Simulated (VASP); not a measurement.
Runs of VASP 6.6.1 on KF. Symmetry: F-43m, No. 216, cubic system. The conventional cell has a = 5.871 Å, b = 5.871 Å, c = 5.871 Å, α = 90.00°, β = 90.00°, γ = 90.00°. K (site symmetry -43m) has 4 F at 2.54 Å within 3.4 Å. F (site symmetry -43m) has 4 K at 2.54 Å within 3.4 Å. 

```tsv
level	potentials or basis	k mesh	cutoff (eV)	gap on the mesh (eV)	pressure (GPa)
PBE	VASP PAW PBE potentials, release 64 (K_sv, F)	8 × 8 × 8	600	5.16	0.9
LDA	VASP PAW LDA potentials, release 64 (K_sv, F)	4 × 4 × 4	600	(b)	-2.0
r2SCAN	VASP PAW PBE potentials, release 64 (K_sv, F)	4 × 4 × 4	660	5.75	(a)
PBEsol	VASP PAW PBE potentials, release 64 (K_sv, F)	4 × 4 × 4	600	5.21	-0.3
PBE	VASP PAW PBE potentials, release 64 (K_sv, F)	4 × 4 × 4	600	5.16	0.9
```

Alike in all rows: task single point; no spin polarisation; cell as given; smearing gaussian 0.01 eV.

Problem. Fill in the values left out.

Solution. (a) 0.0; (b) 4.92.

Caveats: some runs use coarse meshes; the PAW data sets were made with another functional, which shifts forces and pressure a little (some runs).

A k mesh can miss the band edges.

Wall time of the runs with 2 atoms in the input: LDA single point, 10 s; PBEsol single point, 15 s; PBE single point (2 runs), 14 to 51 s each; r2SCAN single point, 69 s. They ran on one MPI rank of Intel Xeon 8259CL. Launch command: `mpirun -np 1 vasp_std > vasp.out`. This isn't a like-for-like benchmark. The hosts were shared, so the times are rough.
